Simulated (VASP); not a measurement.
# Cu (Fm-3m) in VASP: a series of runs

Runs on Cu. Level: r2SCAN. Tasks: single point, relaxation of cell and atoms.

Everything below comes from runs of VASP 6.6.1. Logs are shortened: lines on timing, memory, paths and dates and some standing lists are left out, and cuts for length are marked.

**1. The cell of the first run**

It takes space group Fm-3m (No. 225, cubic). The conventional cell has a = 3.576 Å, b = 3.576 Å, c = 3.576 Å, α = 90.00°, β = 90.00°, γ = 90.00°. Cu (site symmetry m-3m) has 12 Cu at 2.53 Å within 3.3 Å.

**2. Single point, r2SCAN**

POSCAR

```
Cu
1.0
    0.0000000000      1.7881324404      1.7881324404
    1.7881324404      0.0000000000      1.7881324404
    1.7881324404      1.7881324404      0.0000000000
Cu
1
Direct
    0.0000000000      0.0000000000      0.0000000000
```

INCAR.step1

```
SYSTEM = Cu
PREC = Accurate ; ENCUT = 660
ISMEAR = -1 ; SIGMA = 0.1
LREAL = .False. ; LASPH = .True.
NELM = 120 ; NBANDS = 12
GGA = PE ; ALGO = Normal
EDIFF = 1E-5 ; LWAVE = .True.
LCHARG = .False. ; GGA_COMPAT = .False.
```

INCAR.step2

```
SYSTEM = Cu
PREC = Accurate ; ENCUT = 660
EDIFF = 1E-6 ; ISMEAR = -1
SIGMA = 0.1 ; LREAL = .False.
LASPH = .True. ; NELM = 120
ALGO = Normal ; ISIF = 2
LWAVE = .False. ; LCHARG = .True.
METAGGA = R2SCAN ; LMIXTAU = .True.
LELF = .True. ; LVHAR = .True.
NBANDS = 12 ; ISTART = 1
GGA_COMPAT = .False.
```

KPOINTS

```
regular mesh
0
Gamma
  15 15 15
  0 0 0
```

Potentials or basis: VASP PAW PBE potentials, release 64 (Cu).

The run is started by

```bash
$ cat potpaw_PBE.64/Cu/POTCAR > POTCAR
$ cp INCAR.step1 INCAR
$ mpirun -np 1 vasp_std > vasp.out
$ cp INCAR.step2 INCAR
$ mpirun -np 1 vasp_std > vasp.out
```

OUTCAR:

```text
SYSTEM = Cu
   PREC = Accurate
   ENCUT = 660
   EDIFF = 1E-6
   ISMEAR = -1
   LREAL = .False.
   LASPH = .True.
   NELM = 120
   ISIF = 2
   METAGGA = R2SCAN
   ISTART = 1

 ion  position               nearest neighbor table
   1  0.000  0.000  0.000-

  LATTYP: Found a face centered cubic cell.
 ALAT       =     3.5762648808

  Lattice vectors:

 A1 = (   0.0000000000,   1.7881324404,   1.7881324404)
 A2 = (   1.7881324404,   0.0000000000,   1.7881324404)
 A3 = (   1.7881324404,   1.7881324404,   0.0000000000)

Analysis of symmetry for initial positions (statically):
=====================================================================
 Subroutine PRICEL returns:
 Original cell was already a primitive cell.

 Routine SETGRP: Setting up the symmetry group for a
 face centered cubic supercell.

 Subroutine GETGRP returns: Found 48 space group operations
 (whereof 48 operations were pure point group operations)
 out of a pool of 48 trial point group operations.

The static configuration has the point symmetry O_h .

Analysis of symmetry for dynamics (positions and initial velocities):
=====================================================================
 Subroutine PRICEL returns:
 Original cell was already a primitive cell.

 Routine SETGRP: Setting up the symmetry group for a
 face centered cubic supercell.

 Subroutine GETGRP returns: Found 48 space group operations
 (whereof 48 operations were pure point group operations)
 out of a pool of 48 trial point group operations.

The dynamic configuration has the point symmetry O_h .

 Subroutine INISYM returns: Found 48 space group operations
 (whereof 48 operations are pure point group operations),
 and found     1 'primitive' translations

----------------------------------------------------------------------------------------

                                     Primitive cell

  volume of cell :      11.4348

  direct lattice vectors                    reciprocal lattice vectors
     0.000000000  1.788132440  1.788132440    -0.279621346  0.279621346  0.279621346
     1.788132440  0.000000000  1.788132440     0.279621346 -0.279621346  0.279621346
     1.788132440  1.788132440  0.000000000     0.279621346  0.279621346 -0.279621346

  length of vectors
     2.528801149  2.528801149  2.528801149     0.484318378  0.484318378  0.484318378

  position of ions in fractional coordinates (direct lattice)
     0.000000000  0.000000000  0.000000000

  ion indices of the primitive-cell ions
   primitive index   ion index
                 1           1

----------------------------------------------------------------------------------------

 KPOINTS: regular mesh

Automatic generation of k-mesh.
 Grid dimensions read from file:
 generate k-points for:   15   15   15

 Generating k-lattice:

  Cartesian coordinates                     Fractional coordinates (reciprocal lattice)
    -0.018641423  0.018641423  0.018641423     0.066666667  0.000000000  0.000000000
     0.018641423 -0.018641423  0.018641423     0.000000000  0.066666667  0.000000000
     0.018641423  0.018641423 -0.018641423     0.000000000  0.000000000  0.066666667

  Length of vectors
     0.032287892  0.032287892  0.032287892

  Shift w.r.t. Gamma in fractional coordinates (k-lattice)
     0.000000000  0.000000000  0.000000000

 Subroutine IBZKPT returns following result:
 ===========================================

 Found    120 irreducible k-points:

 Following reciprocal coordinates:
            Coordinates               Weight
  0.000000  0.000000  0.000000      1.000000
  0.066667  0.000000  0.000000      8.000000
  0.133333  0.000000  0.000000      8.000000
  0.200000  0.000000  0.000000      8.000000
  0.266667  0.000000  0.000000      8.000000
  0.333333  0.000000  0.000000      8.000000
[... 16 lines left out ...]
  0.133333  0.133333  0.000000      6.000000
  0.200000  0.133333  0.000000     24.000000
 [... further k-points ...]
   k-points           NKPTS =    120   k-points in BZ     NKDIM =    120   number of bands    NBANDS=     12
   number of dos      NEDOS =    301   number of ions     NIONS =      1
   total plane-waves  NPLWV =  13824
   dimension x,y,z NGX =    24 NGY =   24 NGZ =   24
   dimension x,y,z NGXF=    48 NGYF=   48 NGZF=   48
   ions per type =               1
   NGX,Y,Z   is equivalent  to a cutoff of  15.78, 15.78, 15.78 a.u.
   NGXF,Y,Z  is equivalent  to a cutoff of  31.56, 31.56, 31.56 a.u.
 SYSTEM =  Cu
   PREC   = accura    normal or accurate (medium, high low for compatibility)
   ISTART =      1    job   : 0-new  1-cont  2-samecut
   ICHARG =      0    charge: 1-file 2-atom 10-const
   ISPIN  =      1    spin polarized calculation?
   LNONCOLLINEAR =      F non collinear calculations
   LSORBIT =      F    spin-orbit coupling
   LASPH  =      T    aspherical Exc in radial PAW
   ENCUT  =  660.0 eV  48.51 Ry    6.96 a.u.   5.30  5.30  5.30*2*pi/ulx,y,z
   NELM   =    120;   NELMIN=  2; NELMDL=  0     # of ELM steps
   EDIFF  = 0.1E-05   stopping-criterion for ELM
   LREAL  =      F    real-space projection
   EDIFFG = 0.1E-04   stopping-criterion for IOM
   NSW    =      0    number of steps for IOM
   IBRION =     -1    ionic relax: 0-MD 1-quasi-New 2-CG
   NFREE  =      0    steps in history (QN), initial steepest desc. (CG)
   ISIF   =      2    stress and relaxation
   ISYM   =      2    0-nonsym 1-usesym 2-fastsym
   POTIM  = 0.5000    time-step for ionic-motion
   TEBEG  =    0.0;   TEEND  =   0.0 temperature during run
   PSTRESS=    0.0 pullay stress
   NELECT =      11.0000    total number of electrons
   NUPDOWN=      -1.0000    fix difference up-down
   EMIN   =  10.00;   EMAX   =-10.00  energy-range for DOS
   EFERMI =   0.00;   METHOD = LEGACY
   ISMEAR =    -1;   SIGMA  =   0.10  broadening in eV -4-tet -1-fermi 0-gaus
   EFERMI_NEDOS =   21; number of points for ismear=-14 and -15
   IALGO  =     38    algorithm
   IMIX   =      4    mixing-type and parameters
     AMIX     =   0.40;   BMIX     =  1.00
     AMIX_MAG =   1.60;   BMIX_MAG =  1.00
  volume/ion in A,a.u.               =      11.43        77.17
  Fermi-wavevector in a.u.,A,eV,Ry     =   1.616079  3.053947 35.534510  2.611713
  Thomas-Fermi vector in A             =   2.710724
   LORBIT       =      0    0 simple, 1 ext, 2 COOP (PROOUT), +10 PAW based schemes
   METAGGA = R2SCAN    functional components
   LHFCALC =     F    Hartree Fock is set to
   AEXX    =    0.0000 exact exchange contribution
   IVDW    =     0    specifies the selected vdW correction
   LEPSILON=     F    determine dielectric tensor
   LRPA    =     F    only Hartree local field effects (RPA)
 non-spin polarized calculation
  energy-cutoff  :      660.00
  volume of cell :       11.43
 maximum number of plane-waves:       459
 NGX is ok and might be reduce to    24

 number of electron      10.9999999 magnetization

 Free energy of the ion-electron system (eV)
  ---------------------------------------------------
  ext. energy  EPLUGINS =         0.00000000
  ---------------------------------------------------
  free energy    TOTEN  =       -10.83109883 eV

  energy without entropy =      -10.82125549  energy(sigma->0) =      -10.82617716

 E-fermi :   7.8821     XC(G=0): -13.9654

 val. band max:        7.8642314013   @ k =  -0.4000   0.1333   0.0000
 cond. band min:       7.8869676046   @ k =  -0.4667   0.1333   0.0667
 fundamental gap:      0.0227362032
 Fermi energy:         7.8821219848

 k-point     1 :       0.0000    0.0000    0.0000
  band No.  band energies     occupation
      1      -2.1267      2.00000
      2       4.5540      2.00000
      3       4.5540      2.00000
      4       4.5540      2.00000
      5       5.4116      2.00000
      6       5.4116      2.00000
      7      31.4504      0.00000
      8      34.7446      0.00000
      9      34.7446      0.00000
     10      34.7446      0.00000
     11      37.1578      0.00000
     12      37.1578      0.00000

 k-point     2 :       0.0667    0.0000    0.0000
  band No.  band energies     occupation
      1      -1.9546      2.00000
      2       4.5165      2.00000
      3       4.5865      2.00000
      4       4.5865      2.00000
      5       5.3989      2.00000
      6       5.3989      2.00000
      7      30.5073      0.00000
      8      32.9107      0.00000
      9      34.1950      0.00000
     10      34.1950      0.00000
     11      37.9412      0.00000
     12      37.9412      0.00000

 k-point     3 :       0.1333    0.0000    0.0000
  band No.  band energies     occupation
      1      -1.4470      2.00000
      2       4.4192      2.00000
      3       4.6635      2.00000
      4       4.6635      2.00000
      5       5.3796      2.00000
      6       5.3796      2.00000
      7      27.2908      0.00000
      8      32.2337      0.00000
      9      33.3273      0.00000
     10      33.3273      0.00000
     11      39.1541      0.00000
     12      39.3304      0.00000
[... 286 lines left out ...]
 k-point    23 :       0.1333    0.1333    0.0000
  band No.  band energies     occupation
      1      -1.2237      2.00000
      2       4.2903      2.00000
      3       4.7686      2.00000
      4       4.7686      2.00000
      5       5.1856      2.00000
      6       5.5061      2.00000
      7      29.5243      0.00000
      8      30.1839      0.00000
      9      30.1839      0.00000
     10      31.9352      0.00000
     11      37.3581      0.00000
     12      41.0272      0.00000

 k-point    24 :       0.2000    0.1333    0.0000
  band No.  band energies     occupation
      1      -0.6289      2.00000
      2       4.1596      2.00000
      3       4.8382      2.00000
      4       4.8712      2.00000
      5       5.1492      2.00000
      6       5.5600      2.00000
      7      26.5221      0.00000
      8      29.0535      0.00000
      9      29.8893      0.00000
     10      32.2197      0.00000
     11      35.5543      0.00000
     12      41.1401      0.00000

 [... further k-points ...]

------------------------ aborting loop because EDIFF is reached ----------------------------------------

  FORCE on cell =-STRESS in cart. coord.  units (eV):
  Direction    XX          YY          ZZ          XY          YZ          ZX
  --------------------------------------------------------------------------------------
  -------------------------------------------------------------------------------------
  Total        0.0304115      0.0304115      0.0304115     -0.0000000     -0.0000000      0.0000000
  in kB        4.2610703      4.2610703      4.2610703     -0.0000000     -0.0000000      0.0000000
  external PRESSURE =       4.2610703 kB  Pullay stress =       0.0000000 kB

 VOLUME and BASIS-vectors are now :
 -----------------------------------------------------------------------------
  energy-cutoff  :      660.00
  volume of cell :       11.43
      direct lattice vectors                 reciprocal lattice vectors
     0.000000000  1.788132440  1.788132440    -0.279621346  0.279621346  0.279621346
     1.788132440  0.000000000  1.788132440     0.279621346 -0.279621346  0.279621346
     1.788132440  1.788132440  0.000000000     0.279621346  0.279621346 -0.279621346

 POSITION                                       TOTAL-FORCE (eV/Angst)
 -----------------------------------------------------------------------------------
      0.00000      0.00000      0.00000        -0.000000      0.000000      0.000000
 -----------------------------------------------------------------------------------
    total drift:                               -0.000000      0.000000      0.000000

  FREE ENERGIE OF THE ION-ELECTRON SYSTEM (eV)
  ---------------------------------------------------
  free  energy   TOTEN  =       -10.8310988336 eV

  energy  without entropy=      -10.8212554896  energy(sigma->0) =      -10.82617716
```

It took 68 s on 1 thread of Intel Xeon 8481C, shared host; peak memory 0.16 GiB.

Results:

| Item | Value |
| --- | --- |
| Free energy | -10.8311 eV |
| Pressure | 0.4 GPa |
| Band gap on the k mesh | zero (an odd number of electrons rules out a gap without spin polarisation) |

Caveat: the PAW data sets were made with another functional, which shifts forces and pressure a little.

**3. Relaxation of cell and atoms, r2SCAN**

This run uses another cell than the first one, of 11.81 Å³/atom.

POSCAR

```
Cu
1.0
    0.0000000000      1.8074800000      1.8074800000
    1.8074800000      0.0000000000      1.8074800000
    1.8074800000      1.8074800000      0.0000000000
Cu
1
Direct
    0.0000000000      0.0000000000      0.0000000000
```

INCAR.step1

```
  ALGO = Normal
  EDIFF = 1E-5
  EDIFFG = -0.005
  ENCUT = 660
  GGA = PE
  GGA_COMPAT = False
  IBRION = 2
  ISIF = 3
  ISMEAR = -1
  LASPH = True
  LCHARG = False
  LREAL = False
  LWAVE = True
  NELM = 120
  NELMIN = 4
  NSW = 100
  PREC = Accurate
  SIGMA = 0.1
```

INCAR.step2

```
  ALGO = Normal
  EDIFF = 1E-7
  EDIFFG = -0.01
  ENCUT = 660
  GGA_COMPAT = False
  IBRION = 2
  ISIF = 3
  ISMEAR = -1
  ISTART = 1
  LASPH = True
  LCHARG = False
  LMIXTAU = True
  LREAL = False
  LWAVE = False
  METAGGA = R2SCAN
  NELM = 120
  NELMIN = 4
  NSW = 80
  PREC = Accurate
  SIGMA = 0.1
```

KPOINTS

```
k-points
0
Gamma
  15 15 15
```

Potentials or basis: VASP PAW PBE potentials, release 64 (Cu).

The run is started by

```bash
$ cat potpaw_PBE.64/Cu/POTCAR > POTCAR
$ cp INCAR.step1 INCAR
$ mpirun -np 1 vasp_std > vasp.out
$ cp INCAR.step2 INCAR
$ mpirun -np 1 vasp_std > vasp.out
```

It took 3 min on 1 thread of Intel Xeon 8481C, shared host; peak memory 0.16 GiB.

It converged, with:

| Item | Value |
| --- | --- |
| Free energy | -10.8316 eV |
| Relaxed volume | 11.48 Å³/atom |
| Relaxed cell | a = 2.532 Å, b = 2.532 Å, c = 2.532 Å, α = 60.00°, β = 60.00°, γ = 60.00° |
| Space group after relaxing (to 0.1 Å) | Fm-3m (No. 225) |
| Energy gained by relaxing | 4.7 meV/atom |
| Ionic steps | 3 |
| Pressure after relaxing | 0.0 GPa |
| Band gap on the k mesh | zero (an odd number of electrons rules out a gap without spin polarisation) |

The path:
```tsv
step	energy change (eV)	largest force (eV/Å)	pressure (GPa)	volume (Å³)
1	0.0000	0.0000	-4.39	11.81
2	-0.0027	0.0000	2.97	11.27
3	-0.0047	0.0000	-0.01	11.48
```

Final structure:
```xyz
1
Lattice="0.0000 1.7903 1.7903 1.7903 0.0000 1.7903 1.7903 1.7903 0.0000" Properties=species:S:1:pos:R:3 pbc="T T T"
Cu    0.0000    0.0000    0.0000
```

Levels at points of the mesh, in eV from the Fermi level:
```csv
k point,band 4,band 5,band 6,band 7,band 8,band 9
"(0.00, 0.00, 0.00)",-3.32,-2.46,-2.46,23.54,26.80,26.80
```

Caveat: the PAW data sets were made with another functional, which shifts forces and pressure a little.

The gap in the log of VASP goes by the Fermi energy; the results here count the filled bands.